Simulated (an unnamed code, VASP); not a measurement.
**InTe4 in VASP and in the unnamed code**

```
CELL_PARAMETERS angstrom
4.23915 0.00000 0.00000
0.00000 4.23915 0.00000
0.00000 0.00000 11.34427
ATOMIC_POSITIONS crystal
In 0.50000 0.50000 0.50000
Te 0.50000 0.50000 0.79546
Te 0.50000 0.50000 0.20454
Te 0.00000 0.00000 0.26434
Te 0.00000 0.00000 0.73566
```

Alike in both runs: functional PBE; k mesh 10 × 10 × 4; occupations gaussian, width 0.1 eV; no spin polarisation.

The unnamed code relaxed the structure, and its values are those at the end. VASP's run is a single point on that final structure, the one shown.

```csv
,VASP,unnamed code
version,VASP 6.6.1,unnamed code
potentials or method,"VASP PAW PBE potentials, release 64 (In_d, Te)","scalar-relativistic, plane waves, PAW"
plane-wave cutoff (eV),520,420
valence electrons in the cell,37,77
```

```tsv
	VASP	unnamed code	unnamed code less VASP
gap on the k mesh at the Fermi level (eV)	none	none	-
pressure (GPa)	0.0	0.0	+0.03
```

A gap of «none» marks a metal or a gap that the smearing closes. The functional is the same, so the differences come from potentials, cutoffs and numerics. VASP's potentials hold 37 valence electrons a cell and the unnamed code's 77, so a difference there can come from the potentials and not from the codes.

Neither program's run includes spin-orbit coupling.

Time and hardware:

- unnamed code: 132 s of wall time on 1 thread of an Intel Xeon 6975P-C (Granite Rapids), started by `dft run input.yaml --threads 1 --pin off --max-ram 2560MiB --backend cpu --events-out ev --progress --plain --runs-dir out`.

Each run was timed once on a shared host, so it is rough. The unnamed code's time covers its whole relaxation, of 7 steps. The unnamed code was a development build.
